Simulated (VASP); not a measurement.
The system is Sn3As.

```
Sn As
1.0
     4.54563    0.00000    0.00000
     0.00000    4.54563    0.00000
     0.00000    0.00000    4.54563
Sn As
3 1
Direct
  0.50000 0.00000 0.50000
  0.00000 0.50000 0.50000
  0.50000 0.50000 0.00000
  0.00000 0.00000 0.00000
```

The cell was generated, and may not be a known phase.

| Property | Result |
| --- | --- |
| Program | VASP 6.6.1 |
| Task | relaxation of cell and atoms |
| Functional | PBE |
| Potentials or basis | VASP PAW PBE potentials, release 64 (Sn_d, As) |
| Cutoff | 600 eV |
| k mesh | 4 × 4 × 4 |
| Occupations | gaussian, width 0.1 eV |
| Spin | no spin polarisation |

At the start: pressure 6.0 GPa; volume 23.48 Å³/atom.

Q: Where does the relaxation end?

A: Over 3 steps the energy falls by 36.5 meV/atom and the volume is 25.58 Å³/atom (+8.9 %); space group Pm-3m (No. 221, to 0.1 Å) before and after.

Step by step:
| step | energy change (eV) | largest force (eV/Å) | pressure (GPa) | volume (Å³) |
| --- | --- | --- | --- | --- |
| 1 | 0.0000 | 0.0000 | 6.03 | 93.93 |
| 2 | -0.1187 | 0.0000 | -2.04 | 106.45 |
| 3 | -0.1462 | 0.0000 | 0.00 | 102.33 |

Final structure:
```cif
data_structure
_symmetry_space_group_name_H-M 'P 1'
_symmetry_Int_Tables_number 1
_cell_length_a 4.6773
_cell_length_b 4.6773
_cell_length_c 4.6773
_cell_angle_alpha 90.000
_cell_angle_beta 90.000
_cell_angle_gamma 90.000
_cell_volume 102.33
loop_
_atom_site_label
_atom_site_type_symbol
_atom_site_fract_x
_atom_site_fract_y
_atom_site_fract_z
_atom_site_occupancy
Sn1 Sn 0.50000 0.00000 0.50000 1
Sn2 Sn 0.00000 0.50000 0.50000 1
Sn3 Sn 0.50000 0.50000 0.00000 1
As1 As 0.00000 0.00000 0.00000 1
```

The PBE cell relaxation behind this (4 atoms in its input) needed 1.7 min of wall time on one MPI rank of Intel Xeon 8259CL. Launch command: `mpirun -np 1 vasp_std > vasp.out`. The host was shared, so the time is rough.
